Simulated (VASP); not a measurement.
# WSe2 (P6_3/mmc) in VASP: single point with PBE+D3(BJ)

Aim: the single point of WSe2 with PBE+D3(BJ).

Everything below comes from runs of VASP 6.6.1. Logs are shortened: lines on timing, memory, paths and dates and some standing lists are left out, and cuts for length are marked.

## Step 1: The cell of the first run

It takes space group P6_3/mmc (No. 194, hexagonal). The conventional cell has a = 3.279 Å, b = 3.279 Å, c = 12.789 Å, α = 90.00°, β = 90.00°, γ = 120.00°. Within 3.3 Å of W (site symmetry -6m2) lie 6 Se at 2.53 Å and 6 W at 3.28 Å. Within 3.4 Å of Se (site symmetry 3m) lie 3 W at 2.53 Å and 7 Se at 3.28 to 3.37 Å.

## Step 2: Single point, PBE+D3(BJ), non-collinear spin, zero start, spin-orbit coupling

The input, INCAR:

```
SYSTEM = WSe2
PREC = Accurate
ENCUT = 520
EDIFF = 1E-6
ISMEAR = 0
SIGMA = 0.02
LREAL = .False.
LASPH = .True.
NELM = 150
ALGO = Normal
ISIF = 2
LWAVE = .False.
LCHARG = .True.
MAGMOM = 0 0 0 0 0 0 0 0 0 0 0 0 0 0 0 0 0 0
LORBIT = 11
LSORBIT = .True.
GGA_COMPAT = .False.
LORBMOM = .True.
LMAXMIX = 4
GGA = PE
IVDW = 12
LVHAR = .True.
NBANDS = 68
```

The input, KPOINTS:

```
regular mesh
0
Gamma
  9 9 2
  0 0 0
```

The input, POSCAR:

```
WSe2
1.0
    3.2790157617      0.0000000000      0.0000000000
   -1.6395078808      2.8397109490      0.0000000000
    0.0000000000      0.0000000000     12.7885058740
W Se
2 4
Direct
    0.3333333333      0.6666666667      0.2500000000
    0.6666666667      0.3333333333      0.7500000000
    0.3333333333      0.6666666667      0.6182884625
    0.6666666667      0.3333333333      0.1182884625
    0.3333333333      0.6666666667      0.8817115375
    0.6666666667      0.3333333333      0.3817115375
```

Potentials or basis: VASP PAW PBE potentials, release 64 (W_sv, Se).

Launch:

```bash
$ cat potpaw_PBE.64/W_sv/POTCAR potpaw_PBE.64/Se/POTCAR > POTCAR
$ mpirun -np 1 vasp_ncl > vasp.out
```

OUTCAR:

```text
SYSTEM = WSe2
   PREC = Accurate
   ENCUT = 520
   EDIFF = 1E-6
   ISMEAR = 0
   LREAL = .False.
   LASPH = .True.
   NELM = 150
   ISIF = 2
   LORBIT = 11
   LSORBIT = .True.
   GGA = PE
   IVDW = 12
 IVDW          = 12

 ion  position               nearest neighbor table
   1  0.333  0.667  0.250-   4 2.53   6 2.53   4 2.53   6 2.53   4 2.53   6 2.53
   2  0.667  0.333  0.750-   3 2.53   5 2.53   3 2.53   5 2.53   3 2.53   5 2.53
   3  0.333  0.667  0.618-   2 2.53   2 2.53   2 2.53
   4  0.667  0.333  0.118-   1 2.53   1 2.53   1 2.53
   5  0.333  0.667  0.882-   2 2.53   2 2.53   2 2.53
   6  0.667  0.333  0.382-   1 2.53   1 2.53   1 2.53

  LATTYP: Found a hexagonal cell.
 ALAT       =     3.2790157617
 C/A-ratio  =     3.9001050325

  Lattice vectors:

 A1 = (   3.2790157617,   0.0000000000,   0.0000000000)
 A2 = (  -1.6395078808,   2.8397109490,   0.0000000000)
 A3 = (   0.0000000000,   0.0000000000,  12.7885058740)

Analysis of symmetry for initial positions (statically):
=====================================================================
 Subroutine PRICEL returns:
 Original cell was already a primitive cell.

 Routine SETGRP: Setting up the symmetry group for a
 hexagonal supercell.

 Subroutine GETGRP returns: Found 24 space group operations
 (whereof 12 operations were pure point group operations)
 out of a pool of 24 trial point group operations.

The static configuration has the point symmetry D_3d.
 The point group associated with its full space group is D_6h.

Analysis of symmetry for dynamics (positions and initial velocities):
=====================================================================
 Subroutine PRICEL returns:
 Original cell was already a primitive cell.

 Routine SETGRP: Setting up the symmetry group for a
 hexagonal supercell.

 Subroutine GETGRP returns: Found 24 space group operations
 (whereof 12 operations were pure point group operations)
 out of a pool of 24 trial point group operations.

The dynamic configuration has the point symmetry D_3d.
 The point group associated with its full space group is D_6h.

Analysis of structural, dynamic, and magnetic symmetry:
=====================================================================
 Subroutine PRICEL returns:
 Original cell was already a primitive cell.

 Routine SETGRP: Setting up the symmetry group for a
 hexagonal supercell.

 Subroutine GETGRP returns: Found 24 space group operations
 (whereof 12 operations were pure point group operations)
 out of a pool of 24 trial point group operations.

The overall configuration has the point symmetry D_3d.
 The point group associated with its full space group is D_6h.

 Subroutine INISYM returns: Found 24 space group operations
 (whereof 12 operations are pure point group operations),
 and found     1 'primitive' translations

----------------------------------------------------------------------------------------

                                     Primitive cell

  volume of cell :     119.0796

  direct lattice vectors                    reciprocal lattice vectors
     3.279015762  0.000000000  0.000000000     0.304969562  0.176074259  0.000000000
    -1.639507881  2.839710949  0.000000000     0.000000000  0.352148517  0.000000000
     0.000000000  0.000000000 12.788505874     0.000000000  0.000000000  0.078195218

  length of vectors
     3.279015762  3.279015762 12.788505874     0.352148517  0.352148517  0.078195218

  position of ions in fractional coordinates (direct lattice)
     0.333333333  0.666666667  0.250000000
     0.666666667  0.333333333  0.750000000
     0.333333333  0.666666667  0.618288462
     0.666666667  0.333333333  0.118288462
     0.333333333  0.666666667  0.881711538
     0.666666667  0.333333333  0.381711538

  ion indices of the primitive-cell ions
   primitive index   ion index
                 1           1
                 2           2
                 3           3
[... 133 lines left out ...]
  band No.  band energies     occupation
      1     -67.8280      1.00000
      2     -67.8280      1.00000
      3     -67.8280      1.00000
      4     -67.8280      1.00000
      5     -37.9116      1.00000
      6     -37.9116      1.00000
[... 1597 lines left out ...]
     63       9.9368      0.00000
     64       9.9368      0.00000
 [bands above 64 left out]

------------------------ aborting loop because EDIFF is reached ----------------------------------------

 Edisp (eV)   -2.85288

 E8    (eV) :    -1.2725

  FORCE on cell =-STRESS in cart. coord.  units (eV):
  Direction    XX          YY          ZZ          XY          YZ          ZX
  --------------------------------------------------------------------------------------
  -------------------------------------------------------------------------------------
  Total       0.39900     0.39900     0.49596     0.00000    -0.00000     0.00000
  in kB       5.36838     5.36838     6.67292     0.00000    -0.00000     0.00000
  external pressure =        5.80 kB  Pullay stress =        0.00 kB

 VOLUME and BASIS-vectors are now :
 -----------------------------------------------------------------------------
  energy-cutoff  :      520.00
  volume of cell :      119.08
      direct lattice vectors                 reciprocal lattice vectors
     3.279015762  0.000000000  0.000000000     0.304969562  0.176074259  0.000000000
    -1.639507881  2.839710949  0.000000000     0.000000000  0.352148517  0.000000000
     0.000000000  0.000000000 12.788505874     0.000000000  0.000000000  0.078195218

 POSITION                                       TOTAL-FORCE (eV/Angst)
 -----------------------------------------------------------------------------------
     -0.00000      1.89314      3.19713         0.000000      0.000000     -0.000000
      1.63951      0.94657      9.59138        -0.000000      0.000000     -0.000000
     -0.00000      1.89314      7.90699         0.000000      0.000000     -0.080673
      1.63951      0.94657      1.51273         0.000000     -0.000000     -0.080673
     -0.00000      1.89314     11.27577         0.000000      0.000000      0.080673
      1.63951      0.94657      4.88152        -0.000000     -0.000000      0.080673
 -----------------------------------------------------------------------------------
    total drift:                                0.000000      0.000000     -0.000000

  FREE ENERGIE OF THE ION-ELECTRON SYSTEM (eV)
  ---------------------------------------------------
  free  energy   TOTEN  =       -47.5654230801 eV

  energy  without entropy=      -47.5654230801  energy(sigma->0) =      -47.56542308

 orbital moment (x)

 # of ion     p       d       tot
 ----------------------------------------
  1        -0.000   0.000   0.000
  2        -0.000   0.000   0.000
  3         0.000  -0.000   0.000
  4        -0.000   0.000  -0.000
  5        -0.000   0.000  -0.000
  6         0.000  -0.000   0.000
 ----------------------------------------
           -0.000   0.000  -0.000

 orbital moment (y)

 # of ion     p       d       tot
 ----------------------------------------
  1        -0.000   0.000   0.000
  2        -0.000   0.000   0.000
  3         0.000  -0.000   0.000
  4         0.000   0.000   0.000
  5         0.000   0.000   0.000
  6         0.000  -0.000   0.000
 ----------------------------------------
            0.000   0.000   0.000

 orbital moment (z)

 # of ion     p       d       tot
 ----------------------------------------
  1         0.000   0.000   0.000
  2        -0.000   0.000  -0.000
  3         0.000   0.000   0.000
  4         0.000  -0.000  -0.000
  5         0.000   0.000   0.000
  6         0.000   0.000   0.000
 ----------------------------------------
           -0.000   0.000  -0.000

 Spin-Orbit-Coupling matrix elements

 Ion:    1  E_soc:     -1.5312308
 l=   1
     0.0000000    -0.2248816    -0.2254920
    -0.2248816     0.0000000    -0.2248816
    -0.2254920    -0.2248816     0.0000000
 l=   2
     0.0000000    -0.0057442     0.0000000    -0.0057442    -0.0261152
    -0.0057442     0.0000000    -0.0181198    -0.0050286    -0.0057442
     0.0000000    -0.0181198     0.0000000    -0.0181198     0.0000000
    -0.0057442    -0.0050286    -0.0181198     0.0000000    -0.0057442
    -0.0261152    -0.0057442     0.0000000    -0.0057442     0.0000000
 l=   3
     0.0000000     0.0000000     0.0000000     0.0000000     0.0000000     0.0000000     0.0000000
     0.0000000     0.0000000     0.0000000     0.0000000     0.0000000     0.0000000     0.0000000
     0.0000000     0.0000000     0.0000000     0.0000000     0.0000000     0.0000000     0.0000000
     0.0000000     0.0000000     0.0000000     0.0000000     0.0000000     0.0000000     0.0000000
[... 89 lines left out ...]
 l=   2
     0.0000000     0.0000062     0.0000000     0.0000062     0.0000031
     0.0000062     0.0000000     0.0000056     0.0000127     0.0000062
     0.0000000     0.0000056     0.0000000     0.0000056     0.0000000
     0.0000062     0.0000127     0.0000056     0.0000000     0.0000062
     0.0000031     0.0000062     0.0000000     0.0000062     0.0000000
 l=   3
     0.0000000     0.0000000     0.0000000     0.0000000     0.0000000     0.0000000     0.0000000
     0.0000000     0.0000000     0.0000000     0.0000000     0.0000000     0.0000000     0.0000000
     0.0000000     0.0000000     0.0000000     0.0000000     0.0000000     0.0000000     0.0000000
     0.0000000     0.0000000     0.0000000     0.0000000     0.0000000     0.0000000     0.0000000
     0.0000000     0.0000000     0.0000000     0.0000000     0.0000000     0.0000000     0.0000000
     0.0000000     0.0000000     0.0000000     0.0000000     0.0000000     0.0000000     0.0000000
     0.0000000     0.0000000     0.0000000     0.0000000     0.0000000     0.0000000     0.0000000

 total charge

# of ion       s       p       d       tot
------------------------------------------
    1        2.310   6.284   3.391  11.985
    2        2.310   6.284   3.391  11.985
    3        1.477   2.352   0.072   3.901
    4        1.477   2.352   0.072   3.901
    5        1.477   2.352   0.072   3.901
    6        1.477   2.352   0.072   3.901
--------------------------------------------------
tot         10.530  21.976   7.069  39.575

 magnetization (x)

# of ion       s       p       d       tot
------------------------------------------
    1       -0.000   0.000   0.000   0.000
    2       -0.000   0.000   0.000   0.000
    3       -0.000  -0.000   0.000  -0.000
    4       -0.000   0.000  -0.000  -0.000
    5       -0.000   0.000  -0.000   0.000
    6       -0.000   0.000   0.000   0.000
--------------------------------------------------
tot         -0.000   0.000  -0.000   0.000

 magnetization (y)

# of ion       s       p       d       tot
------------------------------------------
    1        0.000   0.000   0.000   0.000
    2       -0.000   0.000   0.000   0.000
    3        0.000   0.000   0.000   0.000
    4        0.000   0.000  -0.000  -0.000
    5        0.000   0.000   0.000   0.000
    6        0.000   0.000   0.000   0.000
--------------------------------------------------
tot          0.000   0.000   0.000   0.000

 magnetization (z)

# of ion       s       p       d       tot
------------------------------------------
    1        0.000   0.000   0.000   0.000
    2        0.000   0.000   0.000   0.000
    3        0.000   0.000   0.000   0.000
    4        0.000   0.000   0.000   0.000
    5        0.000   0.000   0.000   0.000
    6        0.000   0.000   0.000   0.000
--------------------------------------------------
tot          0.000   0.000   0.000   0.000
```

It took 3.9 min on 1 thread of Intel Xeon 6975P-C (Granite Rapids), shared host; peak memory 0.6 GiB.

What came out:

| Quantity | Value |
| --- | --- |
| Free energy | -47.5654 eV |
| Pressure | 0.6 GPa |
| Largest force | 0.081 eV/Å |
| Net moment | 0.00 μB per cell |
| Valence electrons inside the program's atomic spheres | W 11.98; Se 3.90 |
| Dispersion energy per atom | -0.475 eV |

Forces on the atoms (eV/Å):
```
W    0.000  0.000  0.000
W    0.000  0.000  0.000
Se   0.000  0.000 -0.081
Se   0.000  0.000 -0.081
Se   0.000  0.000  0.081
Se   0.000  0.000  0.081
```

Stress tensor (GPa, compression positive):
```
0.54 0.00 0.00
0.00 0.54 0.00
0.00 0.00 0.67
```

Moments on the atoms (μB; x, y, z):
```
W   0.00 0.00 0.00
W   0.00 0.00 0.00
Se  0.00 0.00 0.00
Se  0.00 0.00 0.00
Se  0.00 0.00 0.00
Se  0.00 0.00 0.00
```
